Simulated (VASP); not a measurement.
# ZnSn4N (F-43m) in VASP: a series of runs

ZnSn4N is run at these levels: PBE; tasks: single point, relaxation of cell and atoms.

Everything below comes from runs of VASP 6.6.1. Logs are shortened: lines on timing, memory, paths and dates and some standing lists are left out, and cuts for length are marked.

### 1 The cell of the first run

Symmetry: F-43m, No. 216, cubic system. The conventional cell has a = 8.537 Å, b = 8.537 Å, c = 8.537 Å, α = 90.00°, β = 90.00°, γ = 90.00°. Zn (site symmetry -43m) has 12 Sn at 3.54 Å and 4 N at 3.70 Å within 4.7 Å. Within 4.0 Å of Sn (site symmetry 3m) lie 6 Sn at 3.01 to 3.02 Å and 3 N at 3.54 Å and 3 Zn at 3.54 Å. Within 4.7 Å of N (site symmetry -43m) lie 12 Sn at 3.54 Å and 4 Zn at 3.70 Å.

The cell was generated, and may not be a known phase.

### 2 Single point, PBE

File INCAR:

```
SYSTEM = ZnSn4N
PREC = Accurate
ENCUT = 600
EDIFF = 1E-6
ISMEAR = 0
SIGMA = 0.1
LREAL = .False.
LASPH = .True.
NELM = 120
ALGO = Normal
ISIF = 2
LWAVE = .False.
LCHARG = .False.
GGA = PE
NBANDS = 46
GGA_COMPAT = .False.
```

File KPOINTS:

```
regular mesh
0
Gamma
  4 4 4
  0 0 0
```

File POSCAR:

```
ZnSn4N
1.0
    0.0000000000      4.2684285205      4.2684285205
    4.2684285205      0.0000000000      4.2684285205
    4.2684285205      4.2684285205      0.0000000000
Zn Sn N
1 4 1
Direct
    0.0000000000      0.0000000000      0.0000000000
    0.1257841863      0.6247386046      0.6247386046
    0.6247386046      0.6247386046      0.6247386046
    0.6247386046      0.1257841863      0.6247386046
    0.6247386046      0.6247386046      0.1257841863
    0.2500000000      0.2500000000      0.2500000000
```

Potentials or basis: VASP PAW PBE potentials, release 64 (Zn, Sn_d, N).

Command:

```console
> cat potpaw_PBE.64/Zn/POTCAR potpaw_PBE.64/Sn_d/POTCAR potpaw_PBE.64/N/POTCAR > POTCAR
> mpirun -np 1 vasp_std > vasp.out
```

OUTCAR:

```text
SYSTEM = ZnSn4N
   PREC = Accurate
   ENCUT = 600
   EDIFF = 1E-6
   ISMEAR = 0
   LREAL = .False.
   LASPH = .True.
   NELM = 120
   ISIF = 2
   GGA = PE

 ion  position               nearest neighbor table
   1  0.000  0.000  0.000-
   2  0.126  0.625  0.625-   3 3.01   4 3.01   5 3.01   4 3.02   5 3.02   3 3.02
   3  0.625  0.625  0.625-   2 3.01   4 3.01   5 3.01   2 3.02   4 3.02   5 3.02
   4  0.625  0.126  0.625-   2 3.01   3 3.01   5 3.01   2 3.02   5 3.02   3 3.02
   5  0.625  0.625  0.126-   2 3.01   3 3.01   4 3.01   4 3.02   2 3.02   3 3.02
   6  0.250  0.250  0.250-

  LATTYP: Found a face centered cubic cell.
 ALAT       =     8.5368570410

  Lattice vectors:

 A1 = (   0.0000000000,   4.2684285205,   4.2684285205)
 A2 = (   4.2684285205,   0.0000000000,   4.2684285205)
 A3 = (   4.2684285205,   4.2684285205,   0.0000000000)

Analysis of symmetry for initial positions (statically):
=====================================================================
 Subroutine PRICEL returns:
 Original cell was already a primitive cell.

 Routine SETGRP: Setting up the symmetry group for a
 face centered cubic supercell.

 Subroutine GETGRP returns: Found 24 space group operations
 (whereof 24 operations were pure point group operations)
 out of a pool of 48 trial point group operations.

The static configuration has the point symmetry T_d .

Analysis of symmetry for dynamics (positions and initial velocities):
=====================================================================
 Subroutine PRICEL returns:
 Original cell was already a primitive cell.

 Routine SETGRP: Setting up the symmetry group for a
 face centered cubic supercell.

 Subroutine GETGRP returns: Found 24 space group operations
 (whereof 24 operations were pure point group operations)
 out of a pool of 48 trial point group operations.

The dynamic configuration has the point symmetry T_d .

 Subroutine INISYM returns: Found 24 space group operations
 (whereof 24 operations are pure point group operations),
 and found     1 'primitive' translations

----------------------------------------------------------------------------------------

                                     Primitive cell

[... 78 lines left out ...]
   LASPH  =      T    aspherical Exc in radial PAW
   ENCUT  =  600.0 eV  44.10 Ry    6.64 a.u.  12.06 12.06 12.06*2*pi/ulx,y,z
   NELM   =    120;   NELMIN=  2; NELMDL= -5     # of ELM steps
   EDIFF  = 0.1E-05   stopping-criterion for ELM
   LREAL  =      F    real-space projection
   EDIFFG = 0.1E-04   stopping-criterion for IOM
   NSW    =      0    number of steps for IOM
   IBRION =     -1    ionic relax: 0-MD 1-quasi-New 2-CG
   NFREE  =      0    steps in history (QN), initial steepest desc. (CG)
   ISIF   =      2    stress and relaxation
   ISYM   =      2    0-nonsym 1-usesym 2-fastsym
   POTIM  = 0.5000    time-step for ionic-motion
   TEBEG  =    0.0;   TEEND  =   0.0 temperature during run
   PSTRESS=    0.0 pullay stress
   NELECT =      73.0000    total number of electrons
   NUPDOWN=      -1.0000    fix difference up-down
   EMIN   =  10.00;   EMAX   =-10.00  energy-range for DOS
   EFERMI =   0.00;   METHOD = LEGACY
   ISMEAR =     0;   SIGMA  =   0.10  broadening in eV -4-tet -1-fermi 0-gaus
   EFERMI_NEDOS =   21; number of points for ismear=-14 and -15
   IALGO  =     38    algorithm
   IMIX   =      4    mixing-type and parameters
     AMIX     =   0.40;   BMIX     =  1.00
     AMIX_MAG =   1.60;   BMIX_MAG =  1.00
  volume/ion in A,a.u.               =      25.92       174.94
  Fermi-wavevector in a.u.,A,eV,Ry     =   1.272246  2.404196 22.022526  1.618610
  Thomas-Fermi vector in A             =   2.405135
   LORBIT       =      0    0 simple, 1 ext, 2 COOP (PROOUT), +10 PAW based schemes
   GGA     = PE    functional components
   LHFCALC =     F    Hartree Fock is set to
   AEXX    =    0.0000 exact exchange contribution
   IVDW    =     0    specifies the selected vdW correction
   LEPSILON=     F    determine dielectric tensor
   LRPA    =     F    only Hartree local field effects (RPA)
 non-spin polarized calculation
 Gauss-broadening in eV      SIGMA  =   0.10
  energy-cutoff  :      600.00
  volume of cell :      155.54
 maximum number of plane-waves:      5218
   NGX = 25   NGY = 25   NGZ = 25

 number of electron      73.0000018 magnetization

 Free energy of the ion-electron system (eV)
  ---------------------------------------------------
  ext. energy  EPLUGINS =         0.00000000
  ---------------------------------------------------
  free energy    TOTEN  =       -17.82215620 eV

  energy without entropy =      -17.76483025  energy(sigma->0) =      -17.79349323

 E-fermi :   5.1842     XC(G=0):  -9.7194

 val. band max:        5.1785541917   @ k =   0.5000   0.2500   0.0000
 cond. band min:       5.2018790006   @ k =   0.5000   0.5000   0.0000
 fundamental gap:      0.0233248090
 Fermi energy:         5.1841802010

 k-point     1 :       0.0000    0.0000    0.0000
  band No.  band energies     occupation
      1     -16.7235      2.00000
      2     -16.6029      2.00000
      3     -16.6029      2.00000
      4     -16.6029      2.00000
      5     -16.6019      2.00000
      6     -16.6019      2.00000
[... 381 lines left out ...]
     45       9.9157      0.00000
     46      10.4633      0.00000

------------------------ aborting loop because EDIFF is reached ----------------------------------------

  FORCE on cell =-STRESS in cart. coord.  units (eV):
  Direction    XX          YY          ZZ          XY          YZ          ZX
  --------------------------------------------------------------------------------------
  -------------------------------------------------------------------------------------
  Total        0.0414044      0.0414044      0.0414044      0.0000000      0.0000000      0.0000000
  in kB        0.4265036      0.4265036      0.4265036      0.0000000      0.0000000      0.0000000
  external PRESSURE =       0.4265036 kB  Pullay stress =       0.0000000 kB

 VOLUME and BASIS-vectors are now :
 -----------------------------------------------------------------------------
  energy-cutoff  :      600.00
  volume of cell :      155.54
      direct lattice vectors                 reciprocal lattice vectors
     0.000000000  4.268428520  4.268428520    -0.117139129  0.117139129  0.117139129
     4.268428520  0.000000000  4.268428520     0.117139129 -0.117139129  0.117139129
     4.268428520  4.268428520  0.000000000     0.117139129  0.117139129 -0.117139129

 POSITION                                       TOTAL-FORCE (eV/Angst)
 -----------------------------------------------------------------------------------
      0.00000      0.00000      0.00000         0.000000     -0.000000     -0.000000
      5.33330      3.20355      3.20355         0.018493     -0.018493     -0.018493
      5.33330      5.33330      5.33330         0.018493      0.018493      0.018493
      3.20355      5.33330      3.20355        -0.018493      0.018493     -0.018493
      3.20355      3.20355      5.33330        -0.018493     -0.018493      0.018493
      2.13421      2.13421      2.13421         0.000000     -0.000000     -0.000000
 -----------------------------------------------------------------------------------
    total drift:                               -0.000001     -0.000001     -0.000001

  FREE ENERGIE OF THE ION-ELECTRON SYSTEM (eV)
  ---------------------------------------------------
  free  energy   TOTEN  =       -17.8221562034 eV

  energy  without entropy=      -17.7648302502  energy(sigma->0) =      -17.79349323
```

stdout:

```text
POSCAR found type information on POSCAR ZnSnN
 POSCAR found :  3 types and       6 ions
 scaLAPACK will be used
 LDA part: xc-table for (Slater+PW92), standard interpolation
 POSCAR, INCAR and KPOINTS ok, starting setup
 FFT: planning ... GRIDC
 FFT: planning ... GRID_SOFT
 FFT: planning ... GRID
 WAVECAR not read
 entering main loop
```

Run time: 1.8 min. Hardware: 1 thread of Intel Xeon 8259CL, shared host; peak memory 0.36 GiB.

What came out:

```yaml
Free_energy: -17.8222 eV
Pressure: 0.0 GPa
Largest_force: 0.032 eV/Å
Band_gap_on_the_k_mesh: zero (an odd number of electrons rules out a gap without spin polarisation)
```

Forces in eV/Å, atoms in the order of the input:
```
Zn   0.000  0.000  0.000
Sn   0.018 -0.018 -0.018
Sn   0.018  0.018  0.018
Sn  -0.018  0.018 -0.018
Sn  -0.018 -0.018  0.018
N    0.000  0.000  0.000
```

Levels at points of the mesh, in eV from the Fermi level:
```csv
k point,band 34,band 35,band 36,band 37,band 38,band 39,band 40,band 41
"(0.00, 0.00, 0.00)",-2.84,-1.75,-0.62,-0.62,-0.42,-0.42,-0.42,3.71
"(0.50, 0.00, 0.00)",-1.25,-0.34,-0.15,-0.15,1.10,1.10,1.55,2.17
"(0.50, 0.50, 0.00)",-0.56,-0.14,0.02,1.11,1.11,1.59,1.71,1.84
```

Caveat: spin-orbit coupling is left out, which moves the levels of the heavy elements.

### 3 Relaxation of cell and atoms, PBE

This run uses another cell than the first one, of 21.19 Å³/atom.

File INCAR:

```
PREC     = Accurate       # precision mode
ENCUT    = 600            # plane-wave cutoff, eV
EDIFF    = 1E-7           # SCF threshold, eV
ISMEAR   = 0              # smearing method
SIGMA    = 0.1            # smearing width, eV
LREAL    = F              # projectors in reciprocal space
LASPH    = T              # aspherical terms in the spheres
NELM     = 120            # most SCF steps
ALGO     = Normal         # electronic algorithm
ISIF     = 3              # what is computed and relaxed
LWAVE    = F              # write WAVECAR
LCHARG   = F              # write CHGCAR
GGA      = PE             # functional
IBRION   = 2              # ionic algorithm
NSW      = 90             # ionic steps
EDIFFG   = -0.04          # ionic threshold
GGA_COMPAT= F            
NELMIN   = 4
```

File KPOINTS:

```
regular mesh
0
Gamma
  4 4 4
```

File POSCAR:

```
ZnSn4N
1.0
    0.0000000000      3.9910613800      3.9910613800
    3.9910613800      0.0000000000      3.9910613800
    3.9910613800      3.9910613800      0.0000000000
Zn Sn N
1 4 1
Direct
    0.0000000000      0.0000000000      0.0000000000
    0.1309999200      0.6230000300      0.6230000300
    0.6230000300      0.6230000300      0.6230000300
    0.6230000300      0.1309999200      0.6230000300
    0.6230000300      0.6230000300      0.1309999200
    0.2500000000      0.2500000000      0.2500000000
```

Potentials or basis: VASP PAW PBE potentials, release 64 (Zn, Sn_d, N).

Command:

```console
> cat potpaw_PBE.64/Zn/POTCAR potpaw_PBE.64/Sn_d/POTCAR potpaw_PBE.64/N/POTCAR > POTCAR
> mpirun -np 1 vasp_std > vasp.out
```

It took 6.7 min on 1 thread of Intel Xeon 8259CL, shared host; peak memory 0.37 GiB.

The run converged. Its results:

| Property | Result |
| --- | --- |
| Free energy | -17.8120 eV |
| Relaxed volume | 26.05 Å³/atom |
| Relaxed cell | a = 6.046 Å, b = 6.046 Å, c = 6.046 Å, α = 60.00°, β = 60.00°, γ = 60.00° |
| Space group after relaxing (to 0.1 Å) | F-43m (No. 216) |
| Energy gained by relaxing | 175.0 meV/atom |
| Ionic steps | 5 |
| Pressure after relaxing | -0.2 GPa |
| Largest force after relaxing | 0.015 eV/Å |
| Band gap on the k mesh | zero (an odd number of electrons rules out a gap without spin polarisation) |

Forces on the atoms (eV/Å):
```
Zn   0.000  0.000  0.000
Sn   0.009 -0.009 -0.009
Sn   0.009  0.009  0.009
Sn  -0.009  0.009 -0.009
Sn  -0.009 -0.009  0.009
N    0.000  0.000  0.000
```

Step by step:
```csv
step,energy change (eV),largest force (eV/Å),pressure (GPa),volume (Å³)
1,0.0000,1.1383,13.86,127.14
2,-0.9614,0.6089,-1.73,163.96
3,-1.0331,0.4200,0.53,153.87
4,-1.0332,0.4368,0.35,154.54
5,-1.0502,0.0154,-0.16,156.31
```

Final structure:
```yaml
crystal:
  lattice:
    - [0.00000, 4.27545, 4.27545]
    - [4.27545, 0.00000, 4.27545]
    - [4.27545, 4.27545, 0.00000]
  atoms:
    - { symbol: Zn, position: [0.00000, 0.00000, 0.00000] }
    - { symbol: Sn, position: [0.12564, 0.62479, 0.62479] }
    - { symbol: Sn, position: [0.62479, 0.62479, 0.62479] }
    - { symbol: Sn, position: [0.62479, 0.12564, 0.62479] }
    - { symbol: Sn, position: [0.62479, 0.62479, 0.12564] }
    - { symbol: N, position: [0.25000, 0.25000, 0.25000] }
```

Levels at points of the mesh, in eV from the Fermi level:
| k point | band 34 | band 35 | band 36 | band 37 | band 38 | band 39 | band 40 | band 41 |
| --- | --- | --- | --- | --- | --- | --- | --- | --- |
| (0.00, 0.00, 0.00) | -2.82 | -1.75 | -0.61 | -0.61 | -0.42 | -0.42 | -0.42 | 3.71 |
| (0.50, 0.00, 0.00) | -1.25 | -0.34 | -0.15 | -0.15 | 1.10 | 1.10 | 1.54 | 2.16 |
| (0.50, 0.50, 0.00) | -0.56 | -0.14 | 0.01 | 1.10 | 1.10 | 1.58 | 1.70 | 1.82 |

Caveat: the volume moved by over 15 % at a fixed basis, so the end points are rough; spin-orbit coupling is left out, which moves the levels of the heavy elements.

(Part 1 of 2 ends here.)

The gap in the log of VASP goes by the Fermi energy; the results here count the filled bands.